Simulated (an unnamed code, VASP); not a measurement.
CdTe: VASP beside the unnamed code

INCAR

```
PREC = Accurate
ENCUT = 500
EDIFF = 1E-6
ISMEAR = 0
SIGMA = 0.01
LREAL = F
LASPH = T
NELM = 120
ALGO = Normal
ISIF = 2
LWAVE = F
LCHARG = F
GGA = PS
NBANDS = 16
GGA_COMPAT = F
```

Contents of KPOINTS:

```
regular mesh
0
Gamma
  6 6 6
```

File POSCAR:

```
CdTe
1.0
    0.0598912035      3.2564867236      3.2564867236
    3.2564867236      0.0598912035      3.2564867236
    3.2564867236      3.2564867236      0.0598912035
Cd Te
1 1
Direct
    0.0018819961      0.0018819961      0.0018819961
    0.2481180039      0.2481180039      0.2481180039
```

Input for the unnamed code:

```yaml
crystal:
  lattice:
    - [0.0598912035, 3.2564867236, 3.2564867236]
    - [3.2564867236, 0.0598912035, 3.2564867236]
    - [3.2564867236, 3.2564867236, 0.0598912035]
  atoms:
    - { symbol: Cd, position: [0.0018819961, 0.0018819961, 0.0018819961] }
    - { symbol: Te, position: [0.2481180039, 0.2481180039, 0.2481180039] }
basis:
  ecutwfc: 600.0
kpoints:
  mp_grid: { grid: [6, 6, 6] }
  band_path:
    path:
      - [0.0, 0.0, 0.0]
      - [0.0, 0.0, 0.0]
      - [0.0, 0.0, 0.0]
      - [0.0, 0.0, 0.0]
      - [0.0, 0.0, 0.0]
      - [0.0, 0.0, 0.0]
      - [0.0, 0.0, 0.0]
      - [0.0, 0.0, 0.0]
      - [0.0, 0.0, 0.0]
      - [0.0, 0.0, 0.0]
      - [0.0, 0.0, 0.0]
      - [0.0, 0.0, 0.0]
      - [0.0, 0.0, 0.0]
      - [0.0, 0.0, 0.0]
      - [0.0, 0.0, 0.0]
      - [0.0, 0.0, 0.0]
      - [0.0, 0.0, 0.0]
      - [0.0, 0.0, 0.0]
      - [0.0, 0.0, 0.0]
      - [0.0, 0.0, 0.0]
      - [0.0, 0.0, 0.0]
      - [0.0, 0.0, 0.0]
      - [0.0, 0.0, 0.0]
      - [0.0, 0.0, 0.0]
      - [0.0, 0.0, 0.0]
      - [0.0, 0.0, 0.0]
      - [0.3, 0.3, 0.0]
      - [0.3166666667, 0.3166666667, 0.0]
      - [0.3333333333, 0.3333333333, 0.0]
      - [0.35, 0.35, 0.0]
      - [0.3666666667, 0.3666666667, 0.0]
      - [0.3833333333, 0.3833333333, 0.0]
      - [0.4, 0.4, 0.0]
      - [0.4166666667, 0.4166666667, 0.0]
      - [0.4333333333, 0.4333333333, 0.0]
      - [0.45, 0.45, 0.0]
      - [0.4666666667, 0.4666666667, 0.0]
      - [0.4833333333, 0.4833333333, 0.0]
      - [0.5, 0.5, 0.0]
      - [0.0, 0.3, 0.3]
      - [0.0, 0.3166666667, 0.3166666667]
      - [0.0, 0.3333333333, 0.3333333333]
      - [0.0, 0.35, 0.35]
      - [0.0, 0.3666666667, 0.3666666667]
      - [0.0, 0.3833333333, 0.3833333333]
      - [0.0, 0.4, 0.4]
      - [0.0, 0.4166666667, 0.4166666667]
      - [0.0, 0.4333333333, 0.4333333333]
      - [0.0, 0.45, 0.45]
      - [0.0, 0.4666666667, 0.4666666667]
      - [0.0, 0.4833333333, 0.4833333333]
      - [0.0, 0.5, 0.5]
      - [0.5, 0.5, 0.5]
      - [0.5, 0.5, 0.5]
      - [0.5, 0.5, 0.5]
      - [0.5, 0.5, 0.5]
      - [0.5, 0.5, 0.5]
      - [0.5, 0.5, 0.5]
      - [0.5, 0.5, 0.5]
      - [0.5, 0.5, 0.5]
      - [0.5, 0.5, 0.5]
      - [0.5, 0.5, 0.5]
      - [0.5, 0.5, 0.5]
      - [0.5, 0.5, 0.5]
      - [0.5, 0.5, 0.5]
      - [0.0, 0.0, 0.5]
      - [0.0, 0.0, 0.5]
      - [0.0, 0.0, 0.5]
      - [0.0, 0.0, 0.5]
      - [0.0, 0.0, 0.5]
      - [0.0, 0.0, 0.5]
      - [0.0, 0.0, 0.5]
      - [0.0, 0.0, 0.5]
      - [0.0, 0.0, 0.5]
      - [0.0, 0.0, 0.5]
      - [0.0, 0.0, 0.5]
      - [0.0, 0.0, 0.5]
      - [0.0, 0.0, 0.5]
    npoints: 1
hamiltonian:
  xc: pbesol
  pseudopotentials: { kind: paw, paw: { folder: soft_1 } }
scf:
  occupations: { method: fixed }
  n_extra_bands: 5
output:
  eigenvalues: true
```

Alike in both runs: task single point; functional PBEsol; k mesh 6 × 6 × 6; no spin polarisation.

```csv
,VASP,unnamed code
version,VASP 6.6.1,unnamed code
potentials or method,"VASP PAW PBE potentials, release 64 (Cd, Te), cutoff 500 eV","scalar-relativistic, plane waves, PAW"
occupations,"gaussian, width 0.01 eV",fixed
valence electrons in the cell,18,36
```

```tsv
	VASP	unnamed code	unnamed code less VASP
gap on the k mesh at the Fermi level (eV)	0.64	0.64	-0.004
least direct gap on the mesh (eV)	0.64	0.64	-0.004
```

VASP's potentials were made for PBE, not for PBEsol, and the unnamed code warns of the same on its side. VASP's potentials hold 18 valence electrons a cell and the unnamed code's 36, so a difference there can come from the potentials and not from the codes.

Spin-orbit coupling is off throughout.

How long it took:

|  | VASP | unnamed code |
| --- | --- | --- |
| wall time | not given | 5.2 s |
| run on | 1 core | 4 threads |
| processor | Intel Xeon 8259CL | Intel Xeon Platinum 8375C (Ice Lake) |
| launch command | `mpirun -np 1 vasp_std > vasp.out` | `dft run input.yaml --threads 4 --pin off --max-ram 10240MiB --backend cpu --events-out ev --progress --plain --runs-dir out` |

Each time is that of a single run on a host shared with other jobs, which can slow it. A run may also have computed things that aren't shown. The unnamed code was a development build. These times show the scale of the cost.
